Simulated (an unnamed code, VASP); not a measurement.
## Two plane-wave programs on Na

The input INCAR:

```
SYSTEM = Na
ALGO = Fast ; EDIFF = 1E-6
ENCUT = 520 ; GGA = PS
ISIF = 2 ; ISMEAR = 0
LASPH = .True. ; LCHARG = .False.
LREAL = .False. ; LWAVE = .False.
NBANDS = 10 ; NELM = 80
PREC = Accurate ; SIGMA = 0.15
```

Contents of KPOINTS:

```
k-points
0
Gamma
  16 16 16
  0 0 0
```

Contents of POSCAR:

```
Na
1.0
   -1.7704000000      1.7704000000      2.5250000000
    1.7704000000     -1.7704000000      2.5250000000
    1.7704000000      1.7704000000     -2.5250000000
Na
1
Direct
    0.0000000000      0.0000000000      0.0000000000
```

Input for the unnamed code:

```yaml
crystal:
  lattice:
    - [-1.7704, 1.7704, 2.525]
    - [1.7704, -1.7704, 2.525]
    - [1.7704, 1.7704, -2.525]
  atoms:
    - { symbol: Na, position: [0.0, 0.0, 0.0] }
basis:
  ecutwfc: 520.0
kpoints:
  mp_grid: { grid: [16, 16, 16] }
hamiltonian:
  xc: pbesol
scf:
  occupations: { method: gaussian, width: 0.15 }
output:
  forces: true
  stress: true
  eigenvalues: true
```

Alike in both runs: task single point; functional PBEsol; k mesh 16 × 16 × 16; occupations gaussian, width 0.15 eV; no spin polarisation.

|  | VASP | unnamed code |
| --- | --- | --- |
| version | VASP 6.6.1 | unnamed code |
| potentials or method | VASP PAW PBE potentials, release 64 (Na_pv) | scalar-relativistic, plane waves, PAW |
| plane-wave cutoff (eV) | 520 | 520 |
| valence electrons in the cell | 7 | 9 |

VASP gave:

- gap on the k mesh at the Fermi level (eV): none
- pressure (GPa): 1.5

Which values does the unnamed code return?

gap on the k mesh at the Fermi level (eV): none; pressure (GPa): 1.4.

VASP's potentials were made for PBE, not for PBEsol. A gap of «none» marks a metal or a gap that the smearing closes. VASP's potentials hold 7 valence electrons a cell and the unnamed code's 9, so a difference there can come from the potentials and not from the codes.

Cost of the runs:

- unnamed code: 6.3 s of wall time on 1 thread of an Arm Neoverse V1, started by `dft run input.yaml --threads 1 --pin off --max-ram 2048MiB --backend cpu --events-out ev --progress --plain --runs-dir out`.

Each time is that of a single run on a shared host, so it is rough. A run may also have computed things that aren't shown. The unnamed code was a development build. These times show the scale of the cost.
